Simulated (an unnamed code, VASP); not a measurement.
# SnTe3As in VASP and in the unnamed code

```xyz
10
Lattice="7.2387 0.0000 0.0000 -3.6193 6.2689 0.0000 0.0000 0.0000 6.8238" Properties=species:S:1:pos:R:3 pbc="T T T"
Sn    3.6193    2.0896    1.7060
Sn    0.0000    4.1793    5.1179
Te    1.9394    1.1197    5.1179
Te    1.6799    5.1491    1.7060
Te    5.2992    1.1197    5.1179
Te   -1.6799    5.1491    1.7060
Te    3.6193    4.0294    5.1179
Te    0.0000    2.2395    1.7060
As    0.0000    0.0000    3.4119
As    0.0000    0.0000    0.0000
```

Change from the starting cell: species swapped into the TlVCl3 type (P6_3/mmc, No. 194).

Alike in both runs: functional PBE; k mesh 3 × 3 × 4; occupations gaussian, width 0.1 eV; no spin polarisation.

The unnamed code relaxed the structure, and its values are those at the end. VASP's run is a single point on that final structure, the one shown.

```csv
,VASP,unnamed code
version,VASP 6.6.1,unnamed code
potentials or method,"VASP PAW PBE potentials, release 64 (Sn_d, Te, As)","scalar-relativistic, plane waves, PAW"
plane-wave cutoff (eV),520,420
valence electrons in the cell,74,154
```

The unnamed code gave:

| Property | Result |
| --- | --- |
| gap on the k mesh at the Fermi level (eV) | none |
| pressure (GPa) | 0.0 |
| rms of the force components (eV/Å) | 0.002 |

**Question.** What did VASP give for the same quantities?

**Answer.** gap on the k mesh at the Fermi level (eV): none; pressure (GPa): 0.0; rms of the force components (eV/Å): 0.003.

A gap of «none» marks a metal or a gap that the smearing closes. VASP's potentials hold 74 valence electrons a cell and the unnamed code's 154, so a difference there can come from the potentials and not from the codes.

Spin-orbit coupling is off throughout.

Cost of the runs:

- unnamed code: 96 s of wall time on 1 thread of an Intel Xeon at 2.7 GHz, started by `dft run input.yaml --threads 1 --pin off --max-ram 2560MiB --backend cpu --events-out ev --progress --plain --runs-dir out`.

Each time is that of a single run on a host shared with other jobs, which can slow it. The unnamed code's time covers its whole relaxation, of 5 steps. The unnamed code was a development build.
